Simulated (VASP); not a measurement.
# GaN (P6_3mc) in VASP: single point with PBE

Aim: the single point of GaN with PBE.

All numbers are computed with VASP 6.6.1; they aren't measurements. Logs are shortened: lines on timing, memory, paths and dates and some standing lists are left out, and cuts for length are marked.

## Step 1: The cell of the first run

It takes space group P6_3mc (No. 186, hexagonal). The conventional cell has a = 3.180 Å, b = 3.180 Å, c = 5.166 Å, α = 90.00°, β = 90.00°, γ = 120.00°. Ga (site symmetry 3m) has 4 N at 1.94 to 1.95 Å within 2.6 Å. N (site symmetry 3m) has 4 Ga at 1.94 to 1.95 Å within 2.6 Å.

## Step 2: Single point, PBE

The input, INCAR:

```
SYSTEM = GaN
PREC = Accurate ; ENCUT = 600
EDIFF = 1E-6 ; ISMEAR = 0
SIGMA = 0.01 ; LREAL = .FALSE.
LASPH = .TRUE. ; NELM = 120
ALGO = Normal ; ISIF = 2
LWAVE = .FALSE. ; LCHARG = .FALSE.
GGA = PE ; NBANDS = 26
GGA_COMPAT = .FALSE.
```

The input, KPOINTS:

```
Automatic mesh
0
G
  5 5 3
  0 0 0
```

The input, POSCAR:

```
GaN
1.0
    3.1800000000      0.0000000000      0.0000000000
   -1.5900000000      2.7539607800      0.0000000000
    0.0000000000      0.0000000000      5.1660000000
Ga N
2 2
Direct
    0.3333333345      0.6666666691      0.0000000000
    0.6666666673      0.3333333345      0.5000000000
    0.3333333345      0.6666666691      0.3750000000
    0.6666666673      0.3333333345      0.8750000000
```

Potentials or basis: VASP PAW PBE potentials, release 64 (Ga_d, N).

The run is started by

```console
$ cat potpaw_PBE.64/Ga_d/POTCAR potpaw_PBE.64/N/POTCAR > POTCAR
$ mpirun -np 1 vasp_std > vasp.out
```

OUTCAR:

```text
SYSTEM = GaN
   PREC = Accurate
   ENCUT = 600
   EDIFF = 1E-6
   ISMEAR = 0
   LREAL = .FALSE.
   LASPH = .TRUE.
   NELM = 120
   ISIF = 2
   GGA = PE

 ion  position               nearest neighbor table
   1  0.333  0.667  0.000-   3 1.94   4 1.95   4 1.95   4 1.95
   2  0.667  0.333  0.500-   4 1.94   3 1.95   3 1.95   3 1.95
   3  0.333  0.667  0.375-   1 1.94   2 1.95   2 1.95   2 1.95
   4  0.667  0.333  0.875-   2 1.94   1 1.95   1 1.95   1 1.95

  LATTYP: Found a hexagonal cell.
 ALAT       =     3.1800000000
 C/A-ratio  =     1.6245283019

  Lattice vectors:

 A1 = (   3.1800000000,   0.0000000000,   0.0000000000)
 A2 = (  -1.5900000000,   2.7539607800,   0.0000000000)
 A3 = (   0.0000000000,   0.0000000000,   5.1660000000)

Analysis of symmetry for initial positions (statically):
=====================================================================
 Subroutine PRICEL returns:
 Original cell was already a primitive cell.

 Routine SETGRP: Setting up the symmetry group for a
 hexagonal supercell.

 Subroutine GETGRP returns: Found 12 space group operations
 (whereof  6 operations were pure point group operations)
 out of a pool of 24 trial point group operations.

The static configuration has the point symmetry C_3v.
 The point group associated with its full space group is C_6v.

Analysis of symmetry for dynamics (positions and initial velocities):
=====================================================================
 Subroutine PRICEL returns:
 Original cell was already a primitive cell.

 Routine SETGRP: Setting up the symmetry group for a
 hexagonal supercell.

 Subroutine GETGRP returns: Found 12 space group operations
 (whereof  6 operations were pure point group operations)
 out of a pool of 24 trial point group operations.

The dynamic configuration has the point symmetry C_3v.
 The point group associated with its full space group is C_6v.

 Subroutine INISYM returns: Found 12 space group operations
 (whereof  6 operations are pure point group operations),
 and found     1 'primitive' translations

----------------------------------------------------------------------------------------

                                     Primitive cell

  volume of cell :      45.2417

  direct lattice vectors                    reciprocal lattice vectors
     3.180000000  0.000000000  0.000000000     0.314465409  0.181556689  0.000000000
    -1.590000000  2.753960780  0.000000000     0.000000000  0.363113377  0.000000000
     0.000000000  0.000000000  5.166000000     0.000000000  0.000000000  0.193573364
[... 74 lines left out ...]
   LREAL  =      F    real-space projection
   EDIFFG = 0.1E-04   stopping-criterion for IOM
   NSW    =      0    number of steps for IOM
   IBRION =     -1    ionic relax: 0-MD 1-quasi-New 2-CG
   NFREE  =      0    steps in history (QN), initial steepest desc. (CG)
   ISIF   =      2    stress and relaxation
   ISYM   =      2    0-nonsym 1-usesym 2-fastsym
   POTIM  = 0.5000    time-step for ionic-motion
   TEBEG  =    0.0;   TEEND  =   0.0 temperature during run
   PSTRESS=    0.0 pullay stress
   NELECT =      36.0000    total number of electrons
   NUPDOWN=      -1.0000    fix difference up-down
   EMIN   =  10.00;   EMAX   =-10.00  energy-range for DOS
   EFERMI =   0.00;   METHOD = LEGACY
   ISMEAR =     0;   SIGMA  =   0.01  broadening in eV -4-tet -1-fermi 0-gaus
   EFERMI_NEDOS =   21; number of points for ismear=-14 and -15
   IALGO  =     38    algorithm
   IMIX   =      4    mixing-type and parameters
     AMIX     =   0.40;   BMIX     =  1.00
     AMIX_MAG =   1.60;   BMIX_MAG =  1.00
  volume/ion in A,a.u.               =      11.31        76.33
  Fermi-wavevector in a.u.,A,eV,Ry     =   1.517036  2.866782 31.312427  2.301398
  Thomas-Fermi vector in A             =   2.626345
   LORBIT       =      0    0 simple, 1 ext, 2 COOP (PROOUT), +10 PAW based schemes
   GGA     = PE    functional components
   LHFCALC =     F    Hartree Fock is set to
   AEXX    =    0.0000 exact exchange contribution
   IVDW    =     0    specifies the selected vdW correction
   LEPSILON=     F    determine dielectric tensor
   LRPA    =     F    only Hartree local field effects (RPA)
 non-spin polarized calculation
 Gauss-broadening in eV      SIGMA  =   0.01
  energy-cutoff  :      600.00
  volume of cell :       45.24
 maximum number of plane-waves:      1521
 NGX is ok and might be reduce to    28
   NGX = 13   NGY = 13   NGZ = 21

 number of electron      35.9999995 magnetization

 Free energy of the ion-electron system (eV)
  ---------------------------------------------------
  ext. energy  EPLUGINS =         0.00000000
  ---------------------------------------------------
  free energy    TOTEN  =       -24.26928405 eV

  energy without entropy =      -24.26928405  energy(sigma->0) =      -24.26928405

 E-fermi :   5.4996     XC(G=0): -11.7199

 val. band max:        5.4406480704   @ k =   0.0000   0.0000   0.0000
 cond. band min:       7.4104404615   @ k =   0.0000   0.0000   0.0000
 fundamental gap:      1.9697923911
 Fermi energy:         5.4996381781

 k-point     1 :       0.0000    0.0000    0.0000
  band No.  band energies     occupation
      1     -10.6325      2.00000
      2      -9.6737      2.00000
      3      -8.0240      2.00000
      4      -8.0023      2.00000
      5      -8.0023      2.00000
      6      -7.9378      2.00000
[... 279 lines left out ...]
     25      18.0012      0.00000
     26      18.7060      0.00000

------------------------ aborting loop because EDIFF is reached ----------------------------------------

  FORCE on cell =-STRESS in cart. coord.  units (eV):
  Direction    XX          YY          ZZ          XY          YZ          ZX
  --------------------------------------------------------------------------------------
  -------------------------------------------------------------------------------------
  Total        1.8385867      1.8385867      2.4091848      0.0000000     -0.0000000      0.0000000
  in kB       65.1111587     65.1111585     85.3181473      0.0000000     -0.0000000      0.0000000
  external PRESSURE =      71.8468215 kB  Pullay stress =       0.0000000 kB

 VOLUME and BASIS-vectors are now :
 -----------------------------------------------------------------------------
  energy-cutoff  :      600.00
  volume of cell :       45.24
      direct lattice vectors                 reciprocal lattice vectors
     3.180000000  0.000000000  0.000000000     0.314465409  0.181556689  0.000000000
    -1.590000000  2.753960780  0.000000000     0.000000000  0.363113377  0.000000000
     0.000000000  0.000000000  5.166000000     0.000000000  0.000000000  0.193573364

 POSITION                                       TOTAL-FORCE (eV/Angst)
 -----------------------------------------------------------------------------------
     -0.00000      1.83597      0.00000         0.000000     -0.000000     -0.133623
      1.59000      0.91799      2.58300        -0.000000      0.000000     -0.133623
     -0.00000      1.83597      1.93725        -0.000000     -0.000000      0.133623
      1.59000      0.91799      4.52025         0.000000      0.000000      0.133623
 -----------------------------------------------------------------------------------
    total drift:                               -0.000000     -0.000005     -0.000157

  FREE ENERGIE OF THE ION-ELECTRON SYSTEM (eV)
  ---------------------------------------------------
  free  energy   TOTEN  =       -24.2692840463 eV

  energy  without entropy=      -24.2692840463  energy(sigma->0) =      -24.26928405
```

stdout:

```text
POSCAR found type information on POSCAR GaN
 POSCAR found :  2 types and       4 ions
 scaLAPACK will be used
 LDA part: xc-table for (Slater+PW92), standard interpolation
 POSCAR, INCAR and KPOINTS ok, starting setup
 FFT: planning ... GRIDC
 FFT: planning ... GRID_SOFT
 FFT: planning ... GRID
 WAVECAR not read
 entering main loop
```

It took 20 s on 1 thread of Intel Xeon (Emerald Rapids), shared host; peak memory 0.17 GiB.

Results:

```yaml
Free_energy: -24.2693 eV
Pressure: 7.2 GPa
Largest_force: 0.134 eV/Å
Band_gap_on_the_k_mesh: 1.97 eV
```

Forces on the atoms (eV/Å):
```
Ga   0.000  0.000 -0.134
Ga   0.000  0.000 -0.134
N    0.000  0.000  0.134
N    0.000  0.000  0.134
```

Levels at points of the mesh, in eV from the valence-band top:
```csv
k point,band 15,band 16,band 17,band 18,band 19,band 20,band 21,band 22
"(0.00, 0.00, 0.00)",-1.06,-0.06,0.00,0.00,1.97,4.30,9.26,9.92
```

Caveat: the k points lie up to 0.46 Å⁻¹ apart.
